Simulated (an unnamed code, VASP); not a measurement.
**One calculation of NaCl, two programs**

File INCAR:

```
PREC = Accurate
ENCUT = 500
EDIFF = 1E-7
ISMEAR = 0
SIGMA = 0.02
LREAL = F
LASPH = T
NELM = 120
ALGO = Normal
ISIF = 3
LWAVE = F
LCHARG = F
GGA = PE
IBRION = 2
NSW = 65
EDIFFG = -0.01
GGA_COMPAT = F
NELMIN = 4
```

File KPOINTS:

```
regular mesh
0
Gamma
  9 9 3
```

The input POSCAR:

```
NaCl
1.0
    4.0267341621      0.0000000000      0.0000000000
   -2.0133670810      3.4872540787      0.0000000000
    0.0000000000      0.0000000000     16.4390862174
Na Cl
5 5
Direct
    0.0000000000      0.0000000000      0.0000000000
    0.3333333333      0.6666666667      0.2000000000
    0.6666666667      0.3333333333      0.4000000000
    0.0000000000      0.0000000000      0.6000000000
    0.6666666667      0.3333333333      0.8000000000
    0.6666666667      0.3333333333      0.1000000000
    0.0000000000      0.0000000000      0.3000000000
    0.3333333333      0.6666666667      0.5000000000
    0.3333333333      0.6666666667      0.7000000000
    0.3333333333      0.6666666667      0.9000000000
```

Input for the unnamed code:

```yaml
crystal:
  lattice:
    - [4.0267341621, 0.0, 0.0]
    - [-2.013367081, 3.4872540787, 0.0]
    - [0.0, 0.0, 16.4390862174]
  atoms:
    - { symbol: Na, position: [0.0, 0.0, 0.0] }
    - { symbol: Cl, position: [0.6666666667, 0.3333333333, 0.1] }
    - { symbol: Na, position: [0.3333333333, 0.6666666667, 0.2] }
    - { symbol: Cl, position: [0.0, 0.0, 0.3] }
    - { symbol: Na, position: [0.6666666667, 0.3333333333, 0.4] }
    - { symbol: Cl, position: [0.3333333333, 0.6666666667, 0.5] }
    - { symbol: Na, position: [0.0, 0.0, 0.6] }
    - { symbol: Cl, position: [0.3333333333, 0.6666666667, 0.7] }
    - { symbol: Na, position: [0.6666666667, 0.3333333333, 0.8] }
    - { symbol: Cl, position: [0.3333333333, 0.6666666667, 0.9] }
basis:
  ecutwfc: 420
kpoints:
  mp_grid: { grid: [9, 9, 3] }
hamiltonian:
  xc: pbe
scf:
  occupations: { method: gaussian, width: 0.02 }
output:
  forces: true
  stress: true
  eigenvalues: true
  populations: true
relax:
  adjacent_minimum: "off"
  f_tol: 0.01
  max_steps: 45
  cell: { stress_tol: 0.05 }
```

Alike in both runs: task relaxation of cell and atoms; functional PBE; k mesh 9 × 9 × 3; occupations gaussian, width 0.02 eV; no spin polarisation.

```csv
,VASP,unnamed code
version,VASP 6.6.1,unnamed code
potentials or method,"VASP PAW PBE potentials, release 64 (Na_pv, Cl)","scalar-relativistic, plane waves, PAW"
plane-wave cutoff (eV),500,420
valence electrons in the cell,70,80
```

```tsv
	VASP	unnamed code	unnamed code less VASP
gap on the k mesh at the Fermi level, each at its own relaxed structure (eV)	4.76	4.75	-0.007
relaxed volume (Å³/atom)	23.30	23.35	+0.055
```

VASP's potentials hold 70 valence electrons a cell and the unnamed code's 80, so a difference there can come from the potentials and not from the codes.

Run times:

- unnamed code: 104 s of wall time on 1 thread of an Intel Xeon Platinum 8488C (Sapphire Rapids), started by `dft run input.yaml --threads 1 --pin off --max-ram 2560MiB --backend cpu --events-out ev --progress --plain --runs-dir out`.

Each time is that of a single run on a host shared with other jobs, which can slow it. The unnamed code's time covers its whole relaxation, of 5 steps. The unnamed code was a development build. These times show the scale of the cost.
